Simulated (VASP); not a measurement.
# SiGe7C8 (P1) in VASP: single point with PBEsol

Aim: the single point of SiGe7C8 with PBEsol.

Everything below comes from runs of VASP 6.6.1. Logs are shortened: lines on timing, memory, paths and dates and some standing lists are left out, and cuts for length are marked.

## 1. The cell of the first run

The typed cell holds 16 atoms: a = 9.080 Å, b = 4.540 Å, c = 4.540 Å, α = 90.00°, β = 90.00°, γ = 90.00°.

## 2. Single point, PBEsol

The input, INCAR:

```
SYSTEM = SiGe7C8
PREC     = Accurate       ! precision mode
ENCUT    = 520            ! plane-wave cutoff, eV
EDIFF    = 1E-6           ! SCF threshold, eV
ISMEAR   = -1             ! smearing method
SIGMA    = 0.05           ! smearing width, eV
LREAL    = Auto         
LASPH    = .True.         ! aspherical terms in the spheres
NELM     = 100            ! most SCF steps
ALGO     = Normal         ! electronic algorithm
ISIF     = 2              ! what is computed and relaxed
LWAVE    = .False.        ! write WAVECAR
LCHARG   = .False.        ! write CHGCAR
GGA      = PS             ! functional
NBANDS   = 81             ! bands
```

The input, KPOINTS:

```
Automatic mesh
0
Gamma
  2 2 2
  0.5 0.5 0.5
```

The input, POSCAR:

```
SiGe7C8
1.0
    9.0798410000      0.0000000000      0.0000000000
    0.0000000000      4.5399200000      0.0000000000
    0.0000000000      0.0000000000      4.5399200000
Si Ge C
1 7 8
Direct
    0.0021350000      0.9906400000      0.0022530000
    0.4998780000      0.9985620000      0.9945430000
    0.2492560000      0.4918580000      0.9933390000
    0.7463500000      0.4955170000      0.9948830000
    0.2536190000      0.9974470000      0.4912220000
    0.7476330000      0.9964550000      0.4973950000
    0.9972290000      0.5025550000      0.5004070000
    0.5034320000      0.5030080000      0.5002180000
    0.1226590000      0.2489290000      0.2498130000
    0.6240620000      0.2474660000      0.2528530000
    0.3754740000      0.7424690000      0.2578900000
    0.8725260000      0.7516370000      0.2528440000
    0.3762590000      0.2498410000      0.7531860000
    0.8746880000      0.2466920000      0.7514530000
    0.1265100000      0.7559370000      0.7415170000
    0.6265510000      0.7604390000      0.7516040000
```

Potentials or basis: VASP PAW PBE potentials, release 64 (Si, Ge_d, C).

Launch:

```
> cat potpaw_PBE.64/Si/POTCAR potpaw_PBE.64/Ge_d/POTCAR potpaw_PBE.64/C/POTCAR > POTCAR
> mpirun -np 1 vasp_std > vasp.out
```

OUTCAR:

```text
SYSTEM = SiGe7C8
   PREC = Accurate
   ENCUT = 520
   EDIFF = 1E-6
   ISMEAR = -1
   LREAL = Auto
   LASPH = .True.
   NELM = 100
   ISIF = 2
   GGA = PS

 ion  position               nearest neighbor table
   1  0.002  0.991  0.002-  15 1.95   9 1.96  12 1.96  14 2.00
   2  0.500  0.999  0.995-  16 1.93  13 1.94  10 1.98  11 2.01
   3  0.249  0.492  0.993-  13 1.93   9 1.97  15 2.00  11 2.01
   4  0.746  0.496  0.995-  16 1.96  14 1.96  10 1.97  12 2.01
   5  0.254  0.997  0.491-  11 1.92  15 1.96   9 1.98  13 1.99
   6  0.748  0.996  0.497-  16 1.92  12 1.94  10 1.95  14 1.99
[... 8 lines left out ...]
  15  0.127  0.756  0.742-   1 1.95   5 1.96   7 1.97   3 2.00
  16  0.627  0.760  0.752-   6 1.92   2 1.93   4 1.96   8 1.98

  LATTYP: Found a simple tetragonal cell.
 ALAT       =     4.5399200000
 C/A-ratio  =     2.0000002203

  Lattice vectors:

 A1 = (   0.0000000000,   4.5399200000,   0.0000000000)
 A2 = (   0.0000000000,   0.0000000000,   4.5399200000)
 A3 = (   9.0798410000,   0.0000000000,   0.0000000000)

Analysis of symmetry for initial positions (statically):
=====================================================================
 Subroutine PRICEL returns:
 Original cell was already a primitive cell.

 Routine SETGRP: Setting up the symmetry group for a
 simple tetragonal supercell.

 Subroutine GETGRP returns: Found  1 space group operations
 (whereof  1 operations were pure point group operations)
 out of a pool of 16 trial point group operations.

The static configuration has the point symmetry C_1 .

Analysis of symmetry for dynamics (positions and initial velocities):
=====================================================================
 Subroutine PRICEL returns:
 Original cell was already a primitive cell.

 Routine SETGRP: Setting up the symmetry group for a
 simple tetragonal supercell.

 Subroutine GETGRP returns: Found  1 space group operations
 (whereof  1 operations were pure point group operations)
 out of a pool of 16 trial point group operations.

The dynamic configuration has the point symmetry C_1 .

 Subroutine INISYM returns: Found  1 space group operations
 (whereof  1 operations are pure point group operations),
 and found     1 'primitive' translations

----------------------------------------------------------------------------------------

                                     Primitive cell

  volume of cell :     187.1435

  direct lattice vectors                    reciprocal lattice vectors
     9.079841000  0.000000000  0.000000000     0.110134087  0.000000000  0.000000000
     0.000000000  4.539920000  0.000000000     0.000000000  0.220268199  0.000000000
     0.000000000  0.000000000  4.539920000     0.000000000  0.000000000  0.220268199

  length of vectors
     9.079841000  4.539920000  4.539920000     0.110134087  0.220268199  0.220268199

  position of ions in fractional coordinates (direct lattice)
     0.002135000  0.990640000  0.002253000
     0.499878000  0.998562000  0.994543000
     0.249256000  0.491858000  0.993339000
     0.746350000  0.495517000  0.994883000
     0.253619000  0.997447000  0.491222000
     0.747633000  0.996455000  0.497395000
[... 8 lines left out ...]
     0.126510000  0.755937000  0.741517000
     0.626551000  0.760439000  0.751604000

  ion indices of the primitive-cell ions
   primitive index   ion index
                 1           1
                 2           2
                 3           3
                 4           4
                 5           5
                 6           6
[... 8 lines left out ...]
                15          15
                16          16

----------------------------------------------------------------------------------------

 KPOINTS: Automatic mesh

Automatic generation of k-mesh.
 Grid dimensions read from file:
 generate k-points for:    2    2    2

 Generating k-lattice:

  Cartesian coordinates                     Fractional coordinates (reciprocal lattice)
     0.055067044  0.000000000  0.000000000     0.500000000  0.000000000  0.000000000
     0.000000000  0.110134099  0.000000000     0.000000000  0.500000000  0.000000000
     0.000000000  0.000000000  0.110134099     0.000000000  0.000000000  0.500000000

  Length of vectors
     0.055067044  0.110134099  0.110134099

  Shift w.r.t. Gamma in fractional coordinates (k-lattice)
     0.500000000  0.500000000  0.500000000

 Subroutine IBZKPT returns following result:
 ===========================================

 Found      4 irreducible k-points:

 Following reciprocal coordinates:
            Coordinates               Weight
  0.250000  0.250000  0.250000      2.000000
  0.250000 -0.250000  0.250000      2.000000
  0.250000 -0.250000 -0.250000      2.000000
  0.250000  0.250000 -0.250000      2.000000
   k-points           NKPTS =      4   k-points in BZ     NKDIM =      4   number of bands    NBANDS=     81
   number of dos      NEDOS =    301   number of ions     NIONS =     16
   total plane-waves  NPLWV =  90720
   dimension x,y,z NGX =    70 NGY =   36 NGZ =   36
   dimension x,y,z NGXF=   140 NGYF=   72 NGZF=   72
   ions per type =               1   7   8
   NGX,Y,Z   is equivalent  to a cutoff of  12.82, 13.18, 13.18 a.u.
   NGXF,Y,Z  is equivalent  to a cutoff of  25.63, 26.37, 26.37 a.u.
 SYSTEM =  SiGe7C8
   PREC   = accura    normal or accurate (medium, high low for compatibility)
   ISTART =      0    job   : 0-new  1-cont  2-samecut
   ICHARG =      2    charge: 1-file 2-atom 10-const
   ISPIN  =      1    spin polarized calculation?
   LNONCOLLINEAR =      F non collinear calculations
   LSORBIT =      F    spin-orbit coupling
   LASPH  =      T    aspherical Exc in radial PAW
   ENCUT  =  520.0 eV  38.22 Ry    6.18 a.u.  16.88  8.44  8.44*2*pi/ulx,y,z
   NELM   =    100;   NELMIN=  2; NELMDL= -5     # of ELM steps
   EDIFF  = 0.1E-05   stopping-criterion for ELM
   LREAL  =      T    real-space projection
   EDIFFG = 0.1E-04   stopping-criterion for IOM
   NSW    =      0    number of steps for IOM
   IBRION =     -1    ionic relax: 0-MD 1-quasi-New 2-CG
   NFREE  =      0    steps in history (QN), initial steepest desc. (CG)
   ISIF   =      2    stress and relaxation
   ISYM   =      2    0-nonsym 1-usesym 2-fastsym
   POTIM  = 0.5000    time-step for ionic-motion
   TEBEG  =    0.0;   TEEND  =   0.0 temperature during run
   PSTRESS=    0.0 pullay stress
   NELECT =     134.0000    total number of electrons
   NUPDOWN=      -1.0000    fix difference up-down
   EMIN   =  10.00;   EMAX   =-10.00  energy-range for DOS
   EFERMI =   0.00;   METHOD = LEGACY
   ISMEAR =    -1;   SIGMA  =   0.05  broadening in eV -4-tet -1-fermi 0-gaus
   EFERMI_NEDOS =   21; number of points for ismear=-14 and -15
   IALGO  =     38    algorithm
   IMIX   =      4    mixing-type and parameters
     AMIX     =   0.40;   BMIX     =  1.00
     AMIX_MAG =   1.60;   BMIX_MAG =  1.00
  volume/ion in A,a.u.               =      11.70        78.93
  Fermi-wavevector in a.u.,A,eV,Ry     =   1.464597  2.767687 29.185111  2.145045
  Thomas-Fermi vector in A             =   2.580554
   LORBIT       =      0    0 simple, 1 ext, 2 COOP (PROOUT), +10 PAW based schemes
   GGA     = PS    functional components
   LHFCALC =     F    Hartree Fock is set to
   AEXX    =    0.0000 exact exchange contribution
   IVDW    =     0    specifies the selected vdW correction
   LEPSILON=     F    determine dielectric tensor
   LRPA    =     F    only Hartree local field effects (RPA)
 non-spin polarized calculation
  energy-cutoff  :      520.00
  volume of cell :      187.14
 maximum number of plane-waves:      5040
 NGX is ok and might be reduce to    70
   NGX = 33   NGY = 17   NGZ = 17

 number of electron     133.9999991 magnetization

 Free energy of the ion-electron system (eV)
  ---------------------------------------------------
  ext. energy  EPLUGINS =         0.00000000
  ---------------------------------------------------
  free energy    TOTEN  =      -112.08995837 eV

  energy without entropy =     -112.08995837  energy(sigma->0) =     -112.08995837

 E-fermi :   7.9630     XC(G=0): -11.8567

 val. band max:        6.7292411820   @ k =   0.2500   0.2500   0.2500
 cond. band min:      10.1117458576   @ k =   0.2500   0.2500  -0.2500
 fundamental gap:      3.3825046756
 Fermi energy:         7.9629532499

 k-point     1 :       0.2500    0.2500    0.2500
  band No.  band energies     occupation
      1     -17.0244      2.00000
      2     -17.0213      2.00000
      3     -17.0179      2.00000
      4     -16.9962      2.00000
      5     -16.9765      2.00000
      6     -16.9737      2.00000
[... 71 lines left out ...]
     78      13.5271      0.00000
     79      13.6135      0.00000

 k-point     2 :       0.2500   -0.2500    0.2500
  band No.  band energies     occupation
      1     -17.0279      2.00000
      2     -17.0206      2.00000
      3     -17.0130      2.00000
      4     -16.9977      2.00000
      5     -16.9787      2.00000
      6     -16.9721      2.00000
[... 71 lines left out ...]
     78      13.5148      0.00000
     79      13.6742      0.00000

 k-point     3 :       0.2500   -0.2500   -0.2500
  band No.  band energies     occupation
      1     -17.0245      2.00000
      2     -17.0212      2.00000
      3     -17.0179      2.00000
      4     -16.9962      2.00000
      5     -16.9764      2.00000
      6     -16.9732      2.00000
[... 71 lines left out ...]
     78      13.5265      0.00000
     79      13.7095      0.00000

 k-point     4 :       0.2500    0.2500   -0.2500
  band No.  band energies     occupation
      1     -17.0279      2.00000
      2     -17.0205      2.00000
      3     -17.0131      2.00000
      4     -16.9977      2.00000
      5     -16.9786      2.00000
      6     -16.9708      2.00000
[... 71 lines left out ...]
     78      13.5118      0.00000
     79      13.6692      0.00000
 [bands above 79 left out]

------------------------ aborting loop because EDIFF is reached ----------------------------------------

  FORCE on cell =-STRESS in cart. coord.  units (eV):
  Direction    XX          YY          ZZ          XY          YZ          ZX
  --------------------------------------------------------------------------------------
  -------------------------------------------------------------------------------------
  Total       -1.2729284      0.9440096      0.8770246     -1.5642491     -0.0658603     -0.9265578
  in kB      -10.8978272      8.0818792      7.5084055    -13.3918895     -0.5638450     -7.9324704
  external PRESSURE =       1.5641525 kB  Pullay stress =       0.0000000 kB

 VOLUME and BASIS-vectors are now :
 -----------------------------------------------------------------------------
  energy-cutoff  :      520.00
  volume of cell :      187.14
      direct lattice vectors                 reciprocal lattice vectors
     9.079841000  0.000000000  0.000000000     0.110134087  0.000000000  0.000000000
     0.000000000  4.539920000  0.000000000     0.000000000  0.220268199  0.000000000
     0.000000000  0.000000000  4.539920000     0.000000000  0.000000000  0.220268199

 POSITION                                       TOTAL-FORCE (eV/Angst)
 -----------------------------------------------------------------------------------
      0.01939      4.49743      0.01023        -0.456338      0.702643     -0.214809
      4.53881      4.53339      4.51515        -0.325730      0.010414      0.980023
      2.26320      2.23300      4.50968        -0.228890      0.674861      0.517304
      6.77674      2.24961      4.51669         0.742480      0.232170      0.517800
      2.30282      4.52833      2.23011        -0.522666      0.587379      0.545069
      6.78839      4.52383      2.25813         0.782964      0.700664      0.131721
[... 8 lines left out ...]
      1.14869      3.43189      3.36643        -0.704811      0.041545      1.256302
      5.68898      3.45233      3.41222        -0.306583     -1.038955     -0.187559
 -----------------------------------------------------------------------------------
    total drift:                                0.010770     -0.002550     -0.017172

  FREE ENERGIE OF THE ION-ELECTRON SYSTEM (eV)
  ---------------------------------------------------
  free  energy   TOTEN  =      -112.0899583685 eV

  energy  without entropy=     -112.0899583685  energy(sigma->0) =     -112.08995837
```

It took 2.2 min on 1 thread of Intel Xeon Platinum 8488C (Sapphire Rapids), shared host; peak memory 0.3 GiB.

What came out:

* Free energy: -112.0900 eV
* Pressure: 0.2 GPa
* Largest force: 1.484 eV/Å
* Band gap on the k mesh: 3.38 eV, indirect (least direct gap 3.39 eV)

Forces on the atoms (eV/Å):
```
Si  -0.456  0.703 -0.215
Ge  -0.326  0.010  0.980
Ge  -0.229  0.675  0.517
Ge   0.742  0.232  0.518
Ge  -0.523  0.587  0.545
Ge   0.783  0.701  0.132
Ge   0.223 -0.352  0.024
Ge  -0.363 -0.324  0.377
C   -0.370 -0.767 -0.816
C   -0.124  0.153 -0.395
C    0.165  0.133 -1.320
C    0.756  0.101 -1.273
C    0.123 -0.130 -0.718
C    0.609 -0.725  0.575
C   -0.705  0.042  1.256
C   -0.307 -1.039 -0.188
```

Stress tensor (GPa, compression positive):
```
-1.09 -1.34 -0.79
-1.34  0.81 -0.06
-0.79 -0.06  0.75
```

Levels at points of the mesh, in eV from the valence-band top:
```
           k point  band 64  band 65  band 66  band 67  band 68  band 69  band 70  band 71
(0.25, 0.25, 0.25)    -0.96    -0.87    -0.60     0.00     3.39     3.60     3.72     4.31
```

Caveat: the k points lie up to 0.69 Å⁻¹ apart; the PAW data sets were made with another functional, which shifts forces and pressure a little. A k mesh can miss the band edges.
